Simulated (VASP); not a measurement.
A run of VASP 6.6.1 is set up as follows.

File INCAR:

```
PREC = Accurate ; ENCUT = 400
EDIFF = 1E-6 ; ISMEAR = 0
SIGMA = 0.03 ; LREAL = False
LASPH = True ; NELM = 120
ALGO = Normal ; ISIF = 2
LWAVE = False ; LCHARG = False
LDIPOL = True ; IDIPOL = 3
DIPOL = 0.5 0.5 0.284 ; GGA = PS
NBANDS = 20 ; GGA_COMPAT = False
NELMDL = -8
```

File KPOINTS:

```
Automatic mesh
0
Gamma
  12 12 1
```

Contents of POSCAR:

```
WSe2
1.0
    3.2702224606      0.0000000000      0.0000000000
   -1.6351112303      2.8320957269      0.0000000000
    0.0000000000      0.0000000000     30.5199999966
Se W
2 1
Direct
    0.6666666667      0.3333333333      0.2296010403
    0.6666666667      0.3333333333      0.3392062992
    0.3333333333      0.6666666667      0.2844036698
```

Potentials or basis: VASP PAW PBE potentials, release 64 (Se, W_sv).

Launch:

```sh
$ cat potpaw_PBE.64/Se/POTCAR potpaw_PBE.64/W_sv/POTCAR > POTCAR
$ mpirun -np 1 vasp_std > vasp.out
```

Question: Estimate the band gap on the k mesh.

Answer: 1.69 eV.

Question: Predict the largest force.

Answer: 0.064 eV/Å.

Forces on the atoms (eV/Å):
```
Se   0.000  0.000 -0.064
Se   0.000  0.000  0.064
W    0.000  0.000  0.000
```

Caveat: the PAW data sets were made with another functional, which shifts forces and pressure a little; spin-orbit coupling is left out, which moves the levels of the heavy elements.

Cost: the PBEsol single point behind this (3 atoms in its input) took 2.6 min of wall time on one MPI rank of Intel Xeon 8259CL. The host was shared, so the time is rough.
